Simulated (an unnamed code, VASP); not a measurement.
# One calculation of ZrCu14, two programs

```
Cu Zr
1.0
     3.84886    2.22214    0.00000
    -3.84886    2.22214    0.00000
     0.00000    0.00000   20.38026
Cu Zr
14 1
Direct
  0.00000 0.00000 0.29040
  0.33333 0.66667 0.29137
  0.66667 0.33333 0.29137
  0.33364 0.00000 0.39218
  0.66636 0.66636 0.39218
  0.00000 0.33364 0.39218
  0.66574 0.00000 0.49445
  0.00000 0.66574 0.49445
  0.33426 0.33426 0.49445
  0.33333 0.66667 0.59693
  0.66667 0.33333 0.59693
  0.34457 0.00000 0.71956
  0.65543 0.65543 0.71956
  0.00000 0.34457 0.71956
  0.00000 0.00000 0.61440
```

Alike in both runs: functional PBE; k mesh 6 × 6 × 1; occupations methfessel-paxton of order 1, width 0.1 eV; no spin polarisation.

The unnamed code relaxed the structure, and its values are those at the end. VASP's run is a single point on that final structure, the one shown.

|  | VASP | unnamed code |
| --- | --- | --- |
| version | VASP 6.6.1 | unnamed code |
| potentials or method | VASP PAW PBE potentials, release 64 (Cu, Zr_sv) | scalar-relativistic, plane waves, PAW |
| plane-wave cutoff (eV) | 520 | 600 |
| valence electrons in the cell | 166 | 278 |

The unnamed code gave:

| Property | Result |
| --- | --- |
| gap on the k mesh at the Fermi level (eV) | none |
| rms of the force components (eV/Å) | 0.014 |

**Question.** Which values does VASP return?

**Answer.** gap on the k mesh at the Fermi level (eV): none; rms of the force components (eV/Å): 0.018.

A gap of «none» marks a metal or a gap that the smearing closes. VASP's potentials hold 166 valence electrons a cell and the unnamed code's 278, so a difference there can come from the potentials and not from the codes. The unnamed code's warnings: structure snapped to symmetry, vacuum density over bound.

How long it took:

- unnamed code: 60 s of wall time on 4 threads of an Intel Xeon 6975P-C (Granite Rapids), started by `dft run input.yaml --threads 4 --pin off --max-ram 10240MiB --backend cpu --events-out ev --progress --plain --runs-dir out`.

Each run was timed once on a host shared with other jobs, which can slow it. The unnamed code's time covers its whole relaxation, of 6 steps. The unnamed code was a development build. These times show the scale of the cost.
